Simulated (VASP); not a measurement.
Input of a VASP 6.6.1 run:

The input POSCAR:

```
Ta2N
1.0
    3.1128615060      0.0000000000      0.0000000000
   -1.5564307530      2.6958171426      0.0000000000
    0.0000000000      0.0000000000      4.8698410000
Ta N
2 1
Direct
    0.3333333333      0.6666666667      0.2547110000
    0.6666666667      0.3333333333      0.7452890000
    0.0000000000      0.0000000000      0.0000000000
```

File INCAR.step1:

```
SYSTEM = Ta2N
  PREC = Accurate
  ENCUT = 770
  ISMEAR = -1
  SIGMA = 0.05
  LREAL = .False.
  LASPH = .True.
  NELM = 200
  LMAXMIX = 4
  LDAU = .True.
  LDAUTYPE = 2
  LDAUL = 2 -1
  LDAUU = 2 0
  LDAUJ = 0 0
  NBANDS = 22
  GGA = PE
  ALGO = Normal
  EDIFF = 1E-5
  LWAVE = .True.
  LCHARG = .False.
  GGA_COMPAT = .False.
```

Contents of INCAR.step2:

```
SYSTEM = Ta2N
  PREC = Accurate
  ENCUT = 770
  EDIFF = 1E-6
  ISMEAR = -1
  SIGMA = 0.05
  LREAL = .False.
  LASPH = .True.
  NELM = 200
  ALGO = Normal
  ISIF = 2
  LWAVE = .False.
  LCHARG = .False.
  LMAXMIX = 4
  LDAU = .True.
  LDAUTYPE = 2
  LDAUL = 2 -1
  LDAUU = 2 0
  LDAUJ = 0 0
  LDAUPRINT = 1
  METAGGA = R2SCAN
  LMIXTAU = .True.
  NBANDS = 22
  ISTART = 1
  GGA_COMPAT = .False.
```

KPOINTS

```
Automatic mesh
0
Gamma
  10 10 6
  0 0 0
```

Potentials or basis: VASP PAW PBE potentials, release 64 (Ta_sv_GW, N).

The run is started by

```bash
$ cat potpaw_PBE.64/Ta_sv_GW/POTCAR potpaw_PBE.64/N/POTCAR > POTCAR
$ cp INCAR.step1 INCAR
$ mpirun -np 1 vasp_std > vasp.out
$ cp INCAR.step2 INCAR
$ mpirun -np 1 vasp_std > vasp.out
```

Problem. Predict the pressure.

Solution. 0.2 GPa.

Problem. Predict the largest force.

Solution. 0.371 eV/Å.

Problem. What does it give for the band gap on the k mesh?

Solution. Zero (an odd number of electrons rules out a gap without spin polarisation).

Forces in eV/Å, atoms in the order of the input:
```
Ta   0.000  0.000  0.371
Ta   0.000  0.000 -0.371
N    0.000  0.000  0.000
```

Caveat: the PAW data sets were made with another functional, which shifts forces and pressure a little; spin-orbit coupling is left out, which moves the levels of the heavy elements; U without spin polarisation on a metal has little footing.

Cost: the r2SCAN+U single point behind this (3 atoms in its input) took 4.7 min of wall time on one MPI rank of Intel Xeon Platinum 8559C (Emerald Rapids). The host was shared, so the time is rough.
